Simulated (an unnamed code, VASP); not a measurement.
# WSeS in VASP and in the unnamed code

```
W S Se
1.0
     3.26283    0.00000    0.00000
    -1.63141    2.82569    0.00000
     0.00000    0.00000   30.53338
W S Se
1 1 1
Direct
  0.00000 0.00000 0.29718
  0.33333 0.66667 0.34656
  0.66667 0.33333 0.24054
```

Alike in both runs: task single point; functional HSE06; k mesh 6 × 6 × 1; occupations fermi-dirac, width 0.02 eV; no spin polarisation.

|  | VASP | unnamed code |
| --- | --- | --- |
| version | VASP 6.6.1 | unnamed code |
| potentials or method | VASP PAW PBE potentials, release 64 (W_sv, S, Se) | plane waves, PAW |
| plane-wave cutoff (eV) | 400 | 420 |
| valence electrons in the cell | 26 | 36 |

```tsv
	VASP	unnamed code	unnamed code less VASP
rms of the force components (eV/Å)	0.162	0.153	-0.0090
```

Atom by atom the forces differ by 0.023 eV/Å (rms over components). VASP's potentials hold 26 valence electrons a cell and the unnamed code's 36, so a difference there can come from the potentials and not from the codes. The unnamed code's warnings: filled band counts differ across k points, stress exchange threshold loose, stress scf threshold loose.

The k mesh is coarse, so the values compare programs but aren't converged. Neither program's run includes spin-orbit coupling.

Cost of the runs:

|  | VASP | unnamed code |
| --- | --- | --- |
| wall time | not given | 64 s |
| run on | 1 core | 4 threads |
| processor | Intel Xeon 8259CL | Arm Neoverse V1 |
| launch command | `mpirun -np 1 vasp_std > vasp.out` | `dft run input.yaml --threads 4 --pin off --max-ram 5529MiB --backend cpu --events-out ev --progress --plain --runs-dir out` |

Each time is that of a single run on a shared host, so it is rough. A run may also have computed things that aren't shown. The unnamed code was a development build. These times show the scale of the cost.
